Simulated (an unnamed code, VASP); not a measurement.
## SnO2 in VASP and in the unnamed code

POSCAR

```
SnO2
1.0
   -0.0212811226      2.5334669704      2.5334669704
    2.5334669704     -0.0212811226      2.5334669704
    2.5121858478      2.5121858478      0.0000000000
Sn O
1 2
Direct
    0.0000000000      0.0000000000      0.0000000000
    0.2504601415      0.2504601415      0.2495398585
    0.7495398585      0.7495398585      0.7504601415
```

Contents of INCAR.step1:

```
SYSTEM = SnO2
ALGO = Normal
EDIFF = 1E-5
ENCUT = 1480
GGA = PE
GGA_COMPAT = .False.
ISMEAR = 0
LASPH = .True.
LCHARG = .False.
LREAL = .False.
LWAVE = .True.
NBANDS = 20
NELM = 120
PREC = Accurate
SIGMA = 0.01
```

INCAR.step2

```
SYSTEM = SnO2
ALGO = Normal
EDIFF = 1E-6
ENCUT = 1480
GGA_COMPAT = .False.
ISIF = 2
ISMEAR = 0
ISTART = 1
LASPH = .True.
LCHARG = .True.
LELF = .True.
LMIXTAU = .True.
LREAL = .False.
LVHAR = .True.
LWAVE = .False.
METAGGA = R2SCAN
NBANDS = 20
NELM = 120
PREC = Accurate
SIGMA = 0.01
```

File KPOINTS:

```
k-points
0
Gamma
  8 8 8
  0 0 0
```

Input for the unnamed code:

```yaml
crystal:
  lattice:
    - [-0.0212811226, 2.5334669704, 2.5334669704]
    - [2.5334669704, -0.0212811226, 2.5334669704]
    - [2.5121858478, 2.5121858478, 0.0]
  atoms:
    - { symbol: Sn, position: [0.0, 0.0, 0.0] }
    - { symbol: O, position: [0.2504601415, 0.2504601415, 0.2495398585] }
    - { symbol: O, position: [0.7495398585, 0.7495398585, 0.7504601415] }
kpoints:
  mp_grid: { grid: [8, 8, 8] }
  band_path:
    path:
      - [0.0, 0.0, 0.0]
      - [0.5, 0.0, 0.5]
      - [0.625, 0.25, 0.625]
      - [0.375, 0.375, 0.75]
      - [0.5, 0.5, 0.5]
      - [0.5, 0.25, 0.75]
      - [0.25, -0.5, -0.25]
    npoints: 1
hamiltonian:
  xc: r2scan
scf:
  occupations: { method: fixed }
  n_extra_bands: 4
output:
  forces: true
  stress: true
  eigenvalues: true
```

Change from the starting cell: shear_xy strain -1.7%.

Alike in both runs: task single point; functional r2SCAN; k mesh 8 × 8 × 8; no spin polarisation.

|  | VASP | unnamed code |
| --- | --- | --- |
| version | VASP 6.6.1 | unnamed code |
| potentials or method | VASP PAW PBE potentials, release 64 (Sn_d, O_h) | plane waves, PAW |
| plane-wave cutoff (eV) | 1480 | 500 |
| occupations | gaussian, width 0.01 eV | fixed |
| valence electrons in the cell | 26 | 26 |

```tsv
	VASP	unnamed code	unnamed code less VASP
gap on the k mesh at the Fermi level (eV)	0.87	0.84	-0.024
pressure (GPa)	1.2	0.1	-1.15
traceless stress, the component that is largest in VASP (GPa)	0.32	0.29	-0.036
rms of the force components (eV/Å)	0.003	0.001	-0.0023
```

VASP's potentials were made for PBE, not for r2SCAN. Atom by atom the forces differ by 0.002 eV/Å (rms over components).

How long it took:

- unnamed code: 2.9 s of wall time on 4 threads (processor not recorded), started by `dft run input.yaml --threads 4 --pin off --max-ram 3686MiB --backend cpu --events-out ev --progress --plain --runs-dir out`.

Each time is that of a single run on a host shared with other jobs, which can slow it. A time includes anything else that the run computed. The unnamed code was a development build.
